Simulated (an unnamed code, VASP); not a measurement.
# Two plane-wave programs on CaS

```
Ca S
1.0
     0.00000    2.85179    2.85179
     2.85179    0.00000    2.85179
     2.85179    2.85179    0.00000
Ca S
1 1
Direct
  0.50000 0.50000 0.50000
  0.00000 0.00000 0.00000
```

Change from the starting cell: the structure that the rattled cell fell into.

Alike in both runs: functional PBE; k mesh 6 × 6 × 6; occupations gaussian, width 0.1 eV; no spin polarisation.

The unnamed code relaxed the structure, and its values are those at the end. VASP's run is a single point on that final structure, the one shown.

|  | VASP | unnamed code |
| --- | --- | --- |
| version | VASP 6.6.1 | unnamed code |
| potentials or method | VASP PAW PBE potentials, release 64 (Ca_sv, S), cutoff 500 eV | scalar-relativistic, plane waves, PAW |
| valence electrons in the cell | 16 | 16 |

|  | VASP | unnamed code | unnamed code less VASP |
| --- | --- | --- | --- |
| gap on the k mesh at the Fermi level (eV) | 2.37 | 2.37 | +0.005 |
| least direct gap on the mesh (eV) | 3.17 | 3.17 | +0.005 |
| pressure (GPa) | 0.4 | 0.3 | -0.15 |

With one functional, cell and mesh, what is left measures potentials, basis and numerics.

Time and hardware:

|  | unnamed code | VASP |
| --- | --- | --- |
| wall time | 2.4 s | not given |
| run on | 1 thread | 1 core |
| processor | Arm Neoverse V1 | Intel Xeon 6975P-C (Granite Rapids) |
| launch command | `dft run input.yaml --threads 1 --pin off --max-ram 2048MiB --backend cpu --events-out ev --progress --plain --runs-dir out` | `mpirun -np 1 vasp_std > vasp.out` |

Each time is that of a single run on a shared host, so it is rough. The unnamed code's time covers its whole relaxation, of 3 steps. The unnamed code was a development build.
